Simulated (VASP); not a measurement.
# Hf18H2O37 in VASP: further runs, part 2 of 2

VASP 6.6.1. Earlier steps stand in the parts before.

### Step 3. Single point, PBE+D3(BJ)

File INCAR:

```
PREC     = Accurate       # precision mode
ENCUT    = 520            # plane-wave cutoff, eV
EDIFF    = 1E-6           # SCF threshold, eV
ISMEAR   = 0              # smearing method
SIGMA    = 0.03           # smearing width, eV
LREAL    = Auto         
LASPH    = True           # aspherical terms in the spheres
NELM     = 120            # most SCF steps
ALGO     = Normal         # electronic algorithm
ISIF     = 2              # what is computed and relaxed
LWAVE    = False          # write WAVECAR
LCHARG   = False          # write CHGCAR
GGA      = PE             # functional
IVDW     = 12             # dispersion correction
NBANDS   = 236            # bands
GGA_COMPAT= False        
NELMDL   = -8
```

File KPOINTS:

```
regular mesh
0
Gamma
  1 1 1
```

File POSCAR:

```
Hf18H2O37
1.0
   10.7763070000      0.0000000000      0.0000000000
    5.3881540000      9.3325560000      0.0000000000
    0.0000000000      0.0000000000     19.8994090000
Hf O H
18 37 2
Direct
    0.8888890036      0.2222219722      0.1624789962
    0.2222220276      0.2222219722      0.1624789962
    0.5555559796      0.2222219722      0.1624789962
    0.8888890224      0.5555559484      0.1624789962
    0.2222220464      0.5555559484      0.1624789962
    0.5555559984      0.5555559484      0.1624789962
    0.8888890594      0.8888889603      0.1624789962
    0.2222219906      0.8888889603      0.1624789962
    0.5555560354      0.8888889603      0.1624789962
   -0.0048395332      0.0026497564      0.3051661484
    0.3352243056      0.0030212516      0.3051366500
    0.6670944369     -0.0010291929      0.3038682707
   -0.0003621812      0.3340635727      0.3053438421
    0.3325904504      0.3280524649      0.3048830244
    0.6730632345      0.3274793101      0.3050809197
    0.0005876235      0.6666471650      0.3049720220
    0.3232600481      0.6898296672      0.3103082107
    0.6671042665      0.6669450470      0.3052521309
    0.1097005729      0.4441045947      0.3443163563
    0.4802997553      0.3734760338      0.3629132403
    0.7800944111      0.4441519558      0.3439651901
    0.0949043748      0.7905960596      0.3433895951
    0.4480124195      0.7896503380      0.3419544771
    0.7788017958      0.7752803198      0.3449968791
    0.1095639777      0.1148562087      0.3443368595
    0.4442273616      0.1076065335      0.3440131815
    0.7813812806      0.1074851305      0.3440958473
    0.0000000000      0.0000000000      0.1993260202
    0.3333330240      0.0000000000      0.1993260202
    0.6666669760      0.0000000000      0.1993260202
    0.0000000370      0.3333330119      0.1993260202
    0.3333329682      0.3333330119      0.1993260202
    0.6666670130      0.3333330119      0.1993260202
   -0.0000000370      0.6666669881      0.1993260202
    0.3333329870      0.6666669881      0.1993260202
    0.6666670318      0.6666669881      0.1993260202
    0.8878462925      0.2232922042      0.2674971402
    0.2222455691      0.2235536545      0.2674142232
    0.5559550602      0.2214405143      0.2659166410
    0.8886727068      0.5567439402      0.2671314007
    0.2346480543      0.5519154667      0.2736615947
    0.5462682240      0.5511340087      0.2742749797
    0.8850037931      0.8890951204      0.2662690636
    0.2196096238      0.8927991431      0.2690975395
    0.5593958941      0.8894590078      0.2662073532
    0.7777779724      0.7777780278      0.1256320225
    0.1111109964      0.7777780278      0.1256320225
    0.4444440204      0.7777780278      0.1256320225
    0.7777780094      0.1111110397      0.1256320225
    0.1111109406      0.1111110397      0.1256320225
    0.4444439646      0.1111110397      0.1256320225
    0.7777779536      0.4444440516      0.1256320225
    0.1111109776      0.4444440516      0.1256320225
    0.4444440016      0.4444440516      0.1256320225
    0.3505070803      0.6210500103      0.4080706115
    0.2712072521      0.6656328663      0.4391703794
    0.4346164151      0.4581355847      0.3947132802
```

Potentials or basis: VASP PAW PBE potentials, release 64 (Hf_pv, O, H).

Command:

```console
cat potpaw_PBE.64/Hf_pv/POTCAR potpaw_PBE.64/O/POTCAR potpaw_PBE.64/H/POTCAR > POTCAR
mpirun -np 1 vasp_gam > vasp.out
```

OUTCAR:

```text
PREC = Accurate
   ENCUT = 520
   EDIFF = 1E-6
   ISMEAR = 0
   LREAL = Auto
   LASPH = True
   NELM = 120
   ISIF = 2
   GGA = PE
   IVDW = 12
   NELMDL = -8
 IVDW          = 12

 ion  position               nearest neighbor table
   1  0.889  0.222  0.162-  37 2.09  50 2.20  49 2.20  28 2.20  33 2.20  52 2.20  31 2.20  15 3.48
                            10 3.50  13 3.52   8 3.59   7 3.59   2 3.59   3 3.59   6 3.59   4 3.59
   2  0.222  0.222  0.162-  38 2.09  51 2.20  29 2.20  31 2.20  32 2.20  50 2.20  53 2.20  14 3.48
                            11 3.50  13 3.52   1 3.59   8 3.59   4 3.59   9 3.59   3 3.59   5 3.59
   3  0.556  0.222  0.162-  39 2.06  30 2.20  49 2.20  54 2.20  33 2.20  51 2.20  32 2.20  12 3.50
                            14 3.52  15 3.52   9 3.59   1 3.59   7 3.59   2 3.59   5 3.59   6 3.59
   4  0.889  0.556  0.162-  40 2.08  53 2.20  36 2.20  34 2.20  46 2.20  52 2.20  31 2.20  13 3.51
                            18 3.52  16 3.52   9 3.59   6 3.59   5 3.59   7 3.59   2 3.59   1 3.59
   5  0.222  0.556  0.162-  54 2.20  35 2.20  47 2.20  34 2.20  53 2.20  32 2.20  41 2.22  16 3.51
                            14 3.54   7 3.59   8 3.59   4 3.59   6 3.59   3 3.59   2 3.59  17 3.68
   6  0.556  0.556  0.162-  52 2.20  48 2.20  36 2.20  33 2.20  35 2.20  54 2.20  42 2.23  18 3.52
                            15 3.55   4 3.59   9 3.59   1 3.59   8 3.59   5 3.59   3 3.59  17 3.66
   7  0.889  0.889  0.162-  43 2.07  47 2.20  34 2.20  28 2.20  46 2.20  49 2.20  30 2.20  12 3.49
                            10 3.50  16 3.51   8 3.59   5 3.59   1 3.59   9 3.59   3 3.59   4 3.59
   8  0.222  0.889  0.162-  44 2.12  47 2.20  35 2.20  28 2.20  48 2.20  50 2.20  29 2.20  17 3.48
                            11 3.54  10 3.54   7 3.59   1 3.59   5 3.59   2 3.59   6 3.59   9 3.59
   9  0.556  0.889  0.162-  45 2.06  46 2.20  36 2.20  30 2.20  51 2.20  48 2.20  29 2.20  12 3.49
[... 44 lines left out ...]
  44  0.220  0.893  0.269-  17 2.06   8 2.12  10 2.21  11 2.23
  45  0.559  0.889  0.266-   9 2.06  12 2.16  18 2.22  11 2.23
  46  0.778  0.778  0.126-   9 2.20   7 2.20   4 2.20
  47  0.111  0.778  0.126-   7 2.20   8 2.20   5 2.20
  48  0.444  0.778  0.126-   8 2.20   6 2.20   9 2.20
  49  0.778  0.111  0.126-   1 2.20   3 2.20   7 2.20
  50  0.111  0.111  0.126-   1 2.20   2 2.20   8 2.20
  51  0.444  0.111  0.126-   2 2.20   9 2.20   3 2.20
  52  0.778  0.444  0.126-   6 2.20   1 2.20   4 2.20
  53  0.111  0.444  0.126-   4 2.20   2 2.20   5 2.20
  54  0.444  0.444  0.126-   5 2.20   3 2.20   6 2.20
  55  0.351  0.621  0.408-  56 0.97  17 2.05
  56  0.271  0.666  0.439-  55 0.97
  57  0.435  0.458  0.395-  20 1.01

[... 257 lines left out ...]
 maximum number of plane-waves:     26902
   NGX = 41   NGY = 41   NGZ = 73

 number of electron     404.0000005 magnetization

 Free energy of the ion-electron system (eV)
  ---------------------------------------------------
  ext. energy  EPLUGINS =         0.00000000
  ---------------------------------------------------
  free energy    TOTEN  =      -548.67042259 eV

  energy without entropy =     -548.67042259  energy(sigma->0) =     -548.67042259

 E-fermi :  -3.2360     XC(G=0):  -4.2934

 val. band max:       -3.3902122734   @ k =   0.0000   0.0000   0.0000
 cond. band min:       0.9341294541   @ k =   0.0000   0.0000   0.0000
 fundamental gap:      4.3243417275
 Fermi energy:        -3.2360457651

 k-point     1 :       0.0000    0.0000    0.0000
  band No.  band energies     occupation
      1     -33.4244      2.00000
      2     -33.3925      2.00000
      3     -33.3682      2.00000
      4     -33.3545      2.00000
      5     -33.3483      2.00000
      6     -33.3385      2.00000
[... 206 lines left out ...]
    213       1.2883      0.00000
    214       1.3177      0.00000
 [bands above 214 left out]

------------------------ aborting loop because EDIFF is reached ----------------------------------------

 Edisp (eV)   -8.26401

 E8    (eV) :    -3.7001

  FORCE on cell =-STRESS in cart. coord.  units (eV):
  Direction    XX          YY          ZZ          XY          YZ          ZX
  --------------------------------------------------------------------------------------
  -------------------------------------------------------------------------------------
  Total     -70.28589   -61.37763    -4.67845    -0.18479     0.20675    -0.04203
  in kB     -56.26885   -49.13715    -3.74543    -0.14794     0.16552    -0.03365
  external pressure =      -36.38 kB  Pullay stress =        0.00 kB

 VOLUME and BASIS-vectors are now :
 -----------------------------------------------------------------------------
  energy-cutoff  :      520.00
  volume of cell :     2001.29
      direct lattice vectors                 reciprocal lattice vectors
    10.776307000  0.000000000  0.000000000     0.092796168 -0.053575896  0.000000000
     5.388154000  9.332556000  0.000000000     0.000000000  0.107151781  0.000000000
     0.000000000  0.000000000 19.899409000     0.000000000  0.000000000  0.050252749

 POSITION                                       TOTAL-FORCE (eV/Angst)
 -----------------------------------------------------------------------------------
     10.77631      2.07390      3.23324        -0.042659     -0.019208      0.296410
      3.59210      2.07390      3.23324         0.037376     -0.001616      0.276346
      7.18421      2.07390      3.23324         0.006022     -0.062101      0.250562
     12.57236      5.18476      3.23324         0.009158     -0.071538      0.405471
      5.38815      5.18476      3.23324         0.749680      0.127977      1.131380
      8.98026      5.18476      3.23324        -0.766317      0.110121      1.130975
[... 49 lines left out ...]
      6.50915      6.21206      8.73923        -0.067360      0.050124      0.075951
      7.15206      4.27558      7.85456         0.010879      0.080101      0.060400
 -----------------------------------------------------------------------------------
    total drift:                                0.035611     -0.001458      0.012469

  FREE ENERGIE OF THE ION-ELECTRON SYSTEM (eV)
  ---------------------------------------------------
  free  energy   TOTEN  =      -556.9344331244 eV

  energy  without entropy=     -556.9344331244  energy(sigma->0) =     -556.93443312
```

OSZICAR:

```text
N       E                     dE             d eps       ncg     rms          rms(c)
DAV:   1     0.403064438146E+04    0.40306E+04   -0.23102E+05   536   0.155E+03
DAV:   2    -0.158311843781E+03   -0.41890E+04   -0.40954E+04   596   0.405E+02
DAV:   3    -0.645708184770E+03   -0.48740E+03   -0.48485E+03   536   0.131E+02
[... 23 lines left out ...]
DAV:  27    -0.548670385116E+03   -0.26986E-04   -0.37245E-07   352   0.117E-03    0.167E-03
DAV:  28    -0.548670406488E+03   -0.21372E-04   -0.67553E-07   328   0.113E-03    0.888E-04
DAV:  29    -0.548670416681E+03   -0.10193E-04   -0.24037E-07   344   0.715E-04    0.289E-04
DAV:  30    -0.548670421655E+03   -0.49734E-05   -0.16838E-07   328   0.580E-04    0.298E-04
DAV:  31    -0.548670422592E+03   -0.93753E-06   -0.33229E-08   344   0.369E-04
   1 F= -.55693443E+03 E0= -.55693443E+03  d E =-.574968E-13
```

stdout:

```text
POSCAR found type information on POSCAR HfO H
 POSCAR found :  3 types and      57 ions
 scaLAPACK will be used
 LDA part: xc-table for (Slater+PW92), standard interpolation
 POSCAR, INCAR and KPOINTS ok, starting setup
 FFT: planning ... GRIDC
 FFT: planning ... GRID_SOFT
 FFT: planning ... GRID
 WAVECAR not read
 entering main loop
```

It took 47 min on 1 thread of Intel Xeon 8259CL, shared host; peak memory 1.7 GiB.

What came out:

```
Free energy                : -556.9344 eV
Largest force              : 1.371 eV/Å
Band gap on the k mesh     : 4.32 eV
Dispersion energy per atom : -0.145 eV
```

Forces in eV/Å, atoms in the order of the input:
```
Hf  -0.043 -0.019  0.296
Hf   0.037 -0.002  0.276
Hf   0.006 -0.062  0.251
Hf   0.009 -0.072  0.405
Hf   0.750  0.128  1.131
Hf  -0.766  0.110  1.131
Hf  -0.083  0.157  0.267
Hf  -0.024 -0.477  0.501
Hf   0.099  0.157  0.276
Hf  -0.024 -0.013 -0.153
Hf   0.027 -0.009 -0.150
Hf  -0.001 -0.009 -0.184
Hf  -0.001 -0.003 -0.161
Hf   0.013 -0.045 -0.138
Hf  -0.013 -0.043 -0.136
Hf  -0.024  0.025 -0.148
Hf   0.017  0.040 -0.059
Hf   0.025  0.032 -0.144
O   -0.005 -0.003 -0.098
O   -0.010 -0.088 -0.176
O    0.007 -0.004 -0.100
O   -0.001  0.023 -0.104
O   -0.007  0.012 -0.110
O   -0.006 -0.006 -0.102
O    0.003  0.017 -0.093
O   -0.021 -0.002 -0.112
O    0.017 -0.001 -0.112
O   -0.029 -0.015  0.261
O   -0.006 -0.034  0.294
O    0.016  0.139 -0.227
O   -0.006 -0.031  0.258
O   -0.177  0.168  0.141
O    0.198  0.185  0.166
O    0.613 -0.383  0.534
O    0.029  0.446 -0.299
O   -0.635 -0.411  0.612
O   -0.013  0.004  0.000
O    0.014 -0.004 -0.002
O    0.001 -0.005 -0.020
O    0.003  0.000 -0.008
O   -0.015 -0.017 -0.002
O    0.013 -0.009  0.002
O    0.001  0.002 -0.010
O   -0.002 -0.027  0.009
O    0.011  0.003 -0.011
O   -0.005 -0.111 -0.362
O   -0.088 -0.011 -0.464
O    0.092 -0.017 -0.462
O    0.065  0.013 -0.408
O    0.006  0.038 -0.437
O   -0.075  0.006 -0.406
O   -0.007  0.034 -0.425
O   -0.006  0.025 -0.424
O    0.012  0.047 -0.489
O    0.062 -0.012 -0.210
H   -0.067  0.050  0.076
H    0.011  0.080  0.060
```

Levels at points of the mesh, in eV from the valence-band top:
```tsv
k point	band 200	band 201	band 202	band 203	band 204	band 205
(0.00, 0.00, 0.00)	-0.14	-0.07	0.00	4.32	4.34	4.48
```

Caveat: the k points lie up to 0.67 Å⁻¹ apart; spin-orbit coupling is left out, which moves the levels of the heavy elements.
